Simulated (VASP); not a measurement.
# MgO (Imm2) in VASP: notebook

Runs on MgO. Level: PBE. Tasks: single point.

Everything below comes from runs of VASP 6.6.1. Logs are shortened: lines on timing, memory, paths and dates and some standing lists are left out, and cuts for length are marked.

**1. The cell of the first run**

Symmetry: Imm2, No. 44, orthorhombic system. The conventional cell has a = 3.521 Å, b = 8.479 Å, c = 6.099 Å, α = 90.00°, β = 90.00°, γ = 90.00°. Within 2.9 Å of Mg (site symmetry m) lie 5 O at 2.02 to 2.22 Å and 3 Mg at 2.78 to 2.83 Å. Within 2.6 Å of Mg (site symmetry mm2) lie 5 O at 1.94 to 2.13 Å. Within 2.6 Å of Mg (site symmetry mm2) lie 5 O at 1.97 to 2.13 Å. O (site symmetry mm2) has 5 Mg at 1.94 to 2.02 Å within 2.6 Å. O (site symmetry mm2) has 5 Mg at 2.10 to 2.22 Å and 6 O at 2.90 to 2.95 Å within 3.0 Å. O (site symmetry m) has 5 Mg at 2.03 to 2.13 Å within 2.7 Å.

**2. Single point, PBE (atoms displaced along a vibrational mode)**

INCAR

```
PREC = Accurate
ENCUT = 520
EDIFF = 1E-6
ISMEAR = 0
SIGMA = 0.05
LREAL = F
LASPH = T
NELM = 100
ALGO = Normal
ISIF = 2
LWAVE = F
LCHARG = F
GGA = PE
NBANDS = 26
```

KPOINTS

```
regular mesh
0
Gamma
  8 8 8
```

POSCAR

```
MgO
1.0
    3.5213164963      0.0000000000      0.0000000000
    1.7606582482     -3.0495495405     -4.2393824239
    1.7606582481      3.0495495406     -4.2393824239
Mg O
4 4
Direct
    0.8635741276      0.4697592064      0.8030925383
    0.3864258724      0.9469074602      0.2802407951
    0.1249999996      0.5624894146      0.1875105862
    0.6250000004      0.0208439188      0.7291560804
    0.6250000000      0.6978422467      0.0521577532
    0.1250000000      0.2188244199      0.5311755802
    0.3762366808      0.2904299856      0.9570966529
    0.8737633192      0.7929033478      0.4595700137
```

Potentials or basis: VASP PAW PBE potentials, release 64 (Mg, O).

On the command line:

```sh
> cat potpaw_PBE.64/Mg/POTCAR potpaw_PBE.64/O/POTCAR > POTCAR
> mpirun -np 1 vasp_std > vasp.out
```

OUTCAR:

```text
PREC = Accurate
   ENCUT = 520
   EDIFF = 1E-6
   ISMEAR = 0
   LREAL = F
   LASPH = T
   NELM = 100
   ISIF = 2
   GGA = PE

 ion  position               nearest neighbor table
   1  0.864  0.470  0.803-   5 2.02   8 2.03   7 2.04   7 2.04   6 2.22   4 2.78   3 2.83   3 2.83
                             4 3.05   4 3.05   3 3.09   2 3.53   2 3.53   2 3.53   2 3.53
   2  0.386  0.947  0.280-   5 2.02   7 2.03   8 2.04   8 2.04   6 2.22   4 2.78   3 2.83   3 2.83
                             4 3.05   4 3.05   3 3.09   1 3.53   1 3.53   1 3.53   1 3.53
   3  0.125  0.562  0.188-   5 1.94   5 1.94   6 2.10   8 2.13   7 2.13   2 2.83   2 2.83   1 2.83
                             1 2.83   1 3.09   2 3.09   4 3.30   4 3.30
   4  0.625  0.021  0.729-   5 1.97   8 2.11   7 2.11   6 2.13   6 2.13   1 2.78   2 2.78   2 3.05
                             2 3.05   1 3.05   1 3.05   3 3.30   3 3.30
   5  0.625  0.698  0.052-   3 1.94   3 1.94   4 1.97   1 2.02   2 2.02
   6  0.125  0.219  0.531-   3 2.10   4 2.13   4 2.13   1 2.22   2 2.22
   7  0.376  0.290  0.957-   2 2.03   1 2.04   1 2.04   4 2.11   3 2.13
   8  0.874  0.793  0.460-   1 2.03   2 2.04   2 2.04   4 2.11   3 2.13

  LATTYP: Found a body centered orthorhombic cell.
 ALAT       =     3.5213164963
 B/A-ratio  =     1.7320508076
 C/A-ratio  =     2.4078394705

  Lattice vectors:

 A1 = (  -1.7606582482,   3.0495495405,   4.2393824239)
 A2 = (   1.7606582482,  -3.0495495406,   4.2393824239)
 A3 = (   1.7606582481,   3.0495495406,  -4.2393824239)

Analysis of symmetry for initial positions (statically):
=====================================================================
 Subroutine PRICEL returns:
 Original cell was already a primitive cell.

 Routine SETGRP: Setting up the symmetry group for a
 body centered orthorhombic supercell.

 Subroutine GETGRP returns: Found  4 space group operations
 (whereof  2 operations were pure point group operations)
 out of a pool of  8 trial point group operations.

The static configuration has the point symmetry C_1h.
 The point group associated with its full space group is C_2v.

Analysis of symmetry for dynamics (positions and initial velocities):
=====================================================================
 Subroutine PRICEL returns:
 Original cell was already a primitive cell.

 Routine SETGRP: Setting up the symmetry group for a
 body centered orthorhombic supercell.

 Subroutine GETGRP returns: Found  4 space group operations
 (whereof  2 operations were pure point group operations)
 out of a pool of  8 trial point group operations.

The dynamic configuration has the point symmetry C_1h.
 The point group associated with its full space group is C_2v.

 Subroutine INISYM returns: Found  4 space group operations
 (whereof  2 operations are pure point group operations),
 and found     1 'primitive' translations
[... 120 lines left out ...]
   EMIN   =  10.00;   EMAX   =-10.00  energy-range for DOS
   EFERMI =   0.00;   METHOD = LEGACY
   ISMEAR =     0;   SIGMA  =   0.05  broadening in eV -4-tet -1-fermi 0-gaus
   EFERMI_NEDOS =   21; number of points for ismear=-14 and -15
   IALGO  =     38    algorithm
   IMIX   =      4    mixing-type and parameters
     AMIX     =   0.40;   BMIX     =  1.00
     AMIX_MAG =   1.60;   BMIX_MAG =  1.00
  volume/ion in A,a.u.               =      11.38        76.80
  Fermi-wavevector in a.u.,A,eV,Ry     =   1.155315  2.183229 18.160411  1.334753
  Thomas-Fermi vector in A             =   2.291944
   LORBIT       =      0    0 simple, 1 ext, 2 COOP (PROOUT), +10 PAW based schemes
   GGA     = PE    functional components
   LHFCALC =     F    Hartree Fock is set to
   AEXX    =    0.0000 exact exchange contribution
   IVDW    =     0    specifies the selected vdW correction
   LEPSILON=     F    determine dielectric tensor
   LRPA    =     F    only Hartree local field effects (RPA)
 non-spin polarized calculation
 Gauss-broadening in eV      SIGMA  =   0.05
  energy-cutoff  :      520.00
  volume of cell :       91.05
 maximum number of plane-waves:      2484
 NGX is ok and might be reduce to    28

 number of electron      31.9999989 magnetization

 Free energy of the ion-electron system (eV)
  ---------------------------------------------------
  ext. energy  EPLUGINS =         0.00000000
  ---------------------------------------------------
  free energy    TOTEN  =       -46.74613908 eV

  energy without entropy =      -46.74613908  energy(sigma->0) =      -46.74613908

 E-fermi :   2.4627     XC(G=0):  -9.9285

 val. band max:        2.2574259975   @ k =   0.0000   0.0000   0.0000
 cond. band min:       4.8662125856   @ k =   0.0000   0.0000   0.0000
 fundamental gap:      2.6087865882
 Fermi energy:         2.4627462599

 k-point     1 :       0.0000    0.0000    0.0000
  band No.  band energies     occupation
      1     -15.5801      2.00000
      2     -14.2935      2.00000
      3     -14.0776      2.00000
      4     -12.9930      2.00000
      5      -2.5175      2.00000
      6      -2.1735      2.00000
[... 685 lines left out ...]
     25      14.3304      0.00000
     26      14.6002      0.00000

 [... further k-points ...]

------------------------ aborting loop because EDIFF is reached ----------------------------------------

  FORCE on cell =-STRESS in cart. coord.  units (eV):
  Direction    XX          YY          ZZ          XY          YZ          ZX
  --------------------------------------------------------------------------------------
  -------------------------------------------------------------------------------------
  Total        0.9946344     -0.4978993      0.5079607      0.0000000     -0.0000000     -0.0000000
  in kB       17.5025250     -8.7615053      8.9385555      0.0000000     -0.0000000     -0.0000000
  external PRESSURE =       5.8931917 kB  Pullay stress =       0.0000000 kB

 VOLUME and BASIS-vectors are now :
 -----------------------------------------------------------------------------
  energy-cutoff  :      520.00
  volume of cell :       91.05
      direct lattice vectors                 reciprocal lattice vectors
     3.521316496  0.000000000  0.000000000     0.283984697  0.000000000  0.117941707
     1.760658248 -3.049549541 -4.239382424     0.000000000 -0.163958642 -0.117941707
     1.760658248  3.049549541 -4.239382424     0.000000000  0.163958642 -0.117941707

 POSITION                                       TOTAL-FORCE (eV/Angst)
 -----------------------------------------------------------------------------------
      5.28197      1.01652     -5.39611        -0.000000      0.094452      2.100380
      3.52132     -2.03303     -5.20235        -0.000000      0.094452     -2.100380
      1.76066     -1.14352     -3.17954        -0.000000      2.606135      0.000000
      3.52132      2.16003     -3.17954         0.000000     -2.783716      0.000000
      3.52132     -1.96905     -3.17954         0.000000     -0.867437      0.000000
      1.76066      0.95253     -3.17954        -0.000000      0.875424      0.000000
      3.52132      2.03303     -5.28874         0.000000     -0.009655     -0.150577
      5.28197     -1.01652     -5.30971         0.000000     -0.009655      0.150577
 -----------------------------------------------------------------------------------
    total drift:                                0.000000     -0.000662     -0.000016

  FREE ENERGIE OF THE ION-ELECTRON SYSTEM (eV)
  ---------------------------------------------------
  free  energy   TOTEN  =       -46.7461390834 eV

  energy  without entropy=      -46.7461390834  energy(sigma->0) =      -46.74613908
```

OSZICAR:

```text
N       E                     dE             d eps       ncg     rms          rms(c)
DAV:   1     0.157696963480E+03    0.15770E+03   -0.15149E+04  4940   0.110E+03
DAV:   2    -0.426352557287E+02   -0.20033E+03   -0.18694E+03  6408   0.242E+02
DAV:   3    -0.547284239361E+02   -0.12093E+02   -0.12029E+02  6424   0.625E+01
DAV:   4    -0.548101781785E+02   -0.81754E-01   -0.81717E-01  5862   0.585E+00
DAV:   5    -0.548107183394E+02   -0.54016E-03   -0.54004E-03  6506   0.471E-01    0.158E+01
DAV:   6    -0.468886736019E+02    0.79220E+01   -0.27860E+01  5772   0.308E+01    0.521E+00
DAV:   7    -0.467903477867E+02    0.98326E-01   -0.54923E-01  5674   0.443E+00    0.304E+00
DAV:   8    -0.467485124948E+02    0.41835E-01   -0.20425E-01  6396   0.402E+00    0.622E-01
DAV:   9    -0.467445414328E+02    0.39711E-02   -0.25993E-02  6538   0.100E+00    0.178E-01
DAV:  10    -0.467456758452E+02   -0.11344E-02   -0.18587E-03  5362   0.311E-01    0.115E-01
DAV:  11    -0.467461527551E+02   -0.47691E-03   -0.15187E-03  5312   0.218E-01    0.422E-02
DAV:  12    -0.467461355558E+02    0.17199E-04   -0.58265E-05  6784   0.520E-02    0.194E-02
DAV:  13    -0.467461386337E+02   -0.30779E-05   -0.29102E-05  5314   0.368E-02    0.509E-03
DAV:  14    -0.467461390834E+02   -0.44965E-06   -0.13932E-06  5146   0.975E-03
   1 F= -.46746139E+02 E0= -.46746139E+02  d E =-.261741E-11
```

stdout:

```text
POSCAR found type information on POSCAR MgO
 POSCAR found :  2 types and       8 ions
 scaLAPACK will be used
 LDA part: xc-table for (Slater+PW92), standard interpolation
 POSCAR, INCAR and KPOINTS ok, starting setup
 FFT: planning ... GRIDC
 FFT: planning ... GRID_SOFT
 FFT: planning ... GRID
 WAVECAR not read
 entering main loop
```

Run time: 1.8 min. Hardware: 1 thread of Intel Xeon 6975P-C (Granite Rapids), shared host; peak memory 0.33 GiB.

Results:

* Free energy: -46.7461 eV
* Pressure: 0.6 GPa
* Largest force: 2.784 eV/Å
* Band gap on the k mesh: 2.61 eV

Forces in eV/Å, atoms in the order of the input:
```
Mg   0.000  0.094  2.100
Mg   0.000  0.094 -2.100
Mg   0.000  2.606  0.000
Mg   0.000 -2.784  0.000
O    0.000 -0.867  0.000
O    0.000  0.875  0.000
O    0.000 -0.010 -0.151
O    0.000 -0.010  0.151
```

Caveat: the cell differs from its parent crystal (atoms displaced along a vibrational mode); forces of over 1 eV/Å act on the atoms, so gaps and moduli don't describe the material at rest. A k mesh can miss the band edges.

**3. Single point, PBE (atoms displaced along a vibrational mode)**

INCAR

```
ALGO     = Normal         # electronic algorithm
EDIFF    = 1E-7           # SCF threshold, eV
ENCUT    = 520            # plane-wave cutoff, eV
GGA      = PE             # functional
ISIF     = 2              # what is computed and relaxed
ISMEAR   = 0              # smearing method
LASPH    = True           # aspherical terms in the spheres
LCHARG   = False          # write CHGCAR
LREAL    = False          # projectors in reciprocal space
LWAVE    = False          # write WAVECAR
NBANDS   = 26             # bands
NELM     = 80             # most SCF steps
PREC     = Accurate       # precision mode
SIGMA    = 0.05           # smearing width, eV
```

KPOINTS

```
k-points
0
Gamma
  8 8 8
```

POSCAR

```
MgO
1.0
    3.5213164963      0.0000000000      0.0000000000
    1.7606582482     -3.0495495405     -4.2393824239
    1.7606582481      3.0495495406     -4.2393824239
Mg O
4 4
Direct
    0.8664350941      0.4668982398      0.8002315721
    0.3835649059      0.9497684268      0.2831017613
    0.1249999997      0.5572755297      0.1927244709
    0.6250000003      0.0260578037      0.7239421957
    0.6250000000      0.7004691487      0.0495308512
    0.1250000000      0.2161975179      0.5338024822
    0.3759270237      0.2907396427      0.9574063099
    0.8740729763      0.7925936907      0.4592603567
```

Potentials or basis: VASP PAW PBE potentials, release 64 (Mg, O).

On the command line:

```sh
> cat potpaw_PBE.64/Mg/POTCAR potpaw_PBE.64/O/POTCAR > POTCAR
> mpirun -np 1 vasp_std > vasp.out
```

OUTCAR:

```text
EDIFF = 1E-7
   ENCUT = 520
   GGA = PE
   ISIF = 2
   ISMEAR = 0
   LASPH = True
   LREAL = False
   NELM = 80
   PREC = Accurate

 ion  position               nearest neighbor table
   1  0.866  0.467  0.800-   8 2.03   7 2.03   7 2.03   5 2.05   6 2.19   4 2.82   3 2.85   3 2.85
                             4 3.02   4 3.02   3 3.06   2 3.52   2 3.52   2 3.52   2 3.52
   2  0.384  0.950  0.283-   7 2.03   8 2.03   8 2.03   5 2.05   6 2.19   4 2.82   3 2.85   3 2.85
                             4 3.02   4 3.02   3 3.06   1 3.52   1 3.52   1 3.52   1 3.52
   3  0.125  0.557  0.193-   5 1.97   5 1.97   6 2.08   8 2.13   7 2.13   2 2.85   2 2.85   1 2.85
                             1 2.85   1 3.06   2 3.06   4 3.36   4 3.36
   4  0.625  0.026  0.724-   5 1.99   6 2.11   6 2.11   8 2.11   7 2.11   1 2.82   2 2.82   2 3.02
                             2 3.02   1 3.02   1 3.02   3 3.36   3 3.36
   5  0.625  0.700  0.050-   3 1.97   3 1.97   4 1.99   1 2.05   2 2.05
   6  0.125  0.216  0.534-   3 2.08   4 2.11   4 2.11   1 2.19   2 2.19
   7  0.376  0.291  0.957-   2 2.03   1 2.03   1 2.03   4 2.11   3 2.13
   8  0.874  0.793  0.459-   1 2.03   2 2.03   2 2.03   4 2.11   3 2.13

  LATTYP: Found a body centered orthorhombic cell.
[... 209 lines left out ...]
      2     -14.2625      2.00000
      3     -14.0813      2.00000
      4     -13.2150      2.00000
      5      -2.3464      2.00000
      6      -2.0851      2.00000
[... 685 lines left out ...]
     25      14.4108      0.00000
     26      14.6568      0.00000

 [... further k-points ...]

------------------------ aborting loop because EDIFF is reached ----------------------------------------

  FORCE on cell =-STRESS in cart. coord.  units (eV):
  Direction    XX          YY          ZZ          XY          YZ          ZX
  --------------------------------------------------------------------------------------
  -------------------------------------------------------------------------------------
  Total        0.4346201     -0.4110295      0.1147321      0.0000000     -0.0000000     -0.0000000
  in kB        7.6479862     -7.2328623      2.0189344      0.0000000     -0.0000000     -0.0000000
  external PRESSURE =       0.8113528 kB  Pullay stress =       0.0000000 kB

 VOLUME and BASIS-vectors are now :
 -----------------------------------------------------------------------------
  energy-cutoff  :      520.00
  volume of cell :       91.05
      direct lattice vectors                 reciprocal lattice vectors
     3.521316496  0.000000000  0.000000000     0.283984697  0.000000000  0.117941707
     1.760658248 -3.049549541 -4.239382424     0.000000000 -0.163958642 -0.117941707
     1.760658248  3.049549541 -4.239382424     0.000000000  0.163958642 -0.117941707

 POSITION                                       TOTAL-FORCE (eV/Angst)
 -----------------------------------------------------------------------------------
      5.28197      1.01652     -5.37185        -0.000000      0.053236      1.564729
      3.52132     -2.03303     -5.22661        -0.000000      0.053236     -1.564729
      1.76066     -1.11172     -3.17954        -0.000000      1.979360      0.000000
      3.52132      2.12823     -3.17954         0.000000     -2.076682      0.000000
      3.52132     -1.98507     -3.17954         0.000000     -0.663950      0.000000
      1.76066      0.96855     -3.17954        -0.000000      0.665842      0.000000
      3.52132      2.03303     -5.29137         0.000000     -0.005521     -0.113968
      5.28197     -1.01652     -5.30709         0.000000     -0.005521      0.113968
 -----------------------------------------------------------------------------------
    total drift:                                0.000000     -0.000090     -0.000012

  FREE ENERGIE OF THE ION-ELECTRON SYSTEM (eV)
  ---------------------------------------------------
  free  energy   TOTEN  =       -47.0105619284 eV

  energy  without entropy=      -47.0105619284  energy(sigma->0) =      -47.01056193
```

OSZICAR:

```text
N       E                     dE             d eps       ncg     rms          rms(c)
DAV:   1     0.157510608188E+03    0.15751E+03   -0.15148E+04  4940   0.110E+03
DAV:   2    -0.429058309562E+02   -0.20042E+03   -0.18718E+03  6414   0.242E+02
DAV:   3    -0.549414386983E+02   -0.12036E+02   -0.11972E+02  6468   0.620E+01
DAV:   4    -0.550222397012E+02   -0.80801E-01   -0.80766E-01  5846   0.581E+00
DAV:   5    -0.550227711961E+02   -0.53149E-03   -0.53139E-03  6502   0.467E-01    0.158E+01
DAV:   6    -0.471411622625E+02    0.78816E+01   -0.27804E+01  5742   0.307E+01    0.518E+00
DAV:   7    -0.470499353961E+02    0.91227E-01   -0.54013E-01  5672   0.439E+00    0.304E+00
DAV:   8    -0.470140598965E+02    0.35875E-01   -0.20629E-01  6226   0.405E+00    0.678E-01
DAV:   9    -0.470092186839E+02    0.48412E-02   -0.34427E-02  6532   0.117E+00    0.201E-01
DAV:  10    -0.470100504880E+02   -0.83180E-03   -0.32157E-03  5456   0.394E-01    0.114E-01
DAV:  11    -0.470105739517E+02   -0.52346E-03   -0.15717E-03  5302   0.224E-01    0.416E-02
DAV:  12    -0.470105586371E+02    0.15315E-04   -0.52844E-05  6764   0.513E-02    0.196E-02
DAV:  13    -0.470105616739E+02   -0.30368E-05   -0.29685E-05  5320   0.368E-02    0.508E-03
DAV:  14    -0.470105620030E+02   -0.32908E-06   -0.12295E-06  6438   0.101E-02    0.243E-03
DAV:  15    -0.470105618942E+02    0.10879E-06   -0.88839E-07  5720   0.655E-03    0.125E-03
DAV:  16    -0.470105619284E+02   -0.34241E-07   -0.72992E-08  3032   0.229E-03
   1 F= -.47010562E+02 E0= -.47010562E+02  d E =-.468312E-11
```

Wall time 1.9 min (1 thread of Intel Xeon 6975P-C (Granite Rapids), shared host); peak memory 0.33 GiB.

What came out:

```yaml
Free_energy: -47.0106 eV
Pressure: 0.1 GPa
Largest_force: 2.077 eV/Å
Band_gap_on_the_k_mesh: 2.85 eV
```

Forces in eV/Å, atoms in the order of the input:
```
Mg   0.000  0.053  1.565
Mg   0.000  0.053 -1.565
Mg   0.000  1.979  0.000
Mg   0.000 -2.077  0.000
O    0.000 -0.664  0.000
O    0.000  0.666  0.000
O    0.000 -0.006 -0.114
O    0.000 -0.006  0.114
```

Caveat: the cell differs from its parent crystal (atoms displaced along a vibrational mode); forces of over 1 eV/Å act on the atoms, so gaps and moduli don't describe the material at rest. A k mesh can miss the band edges.
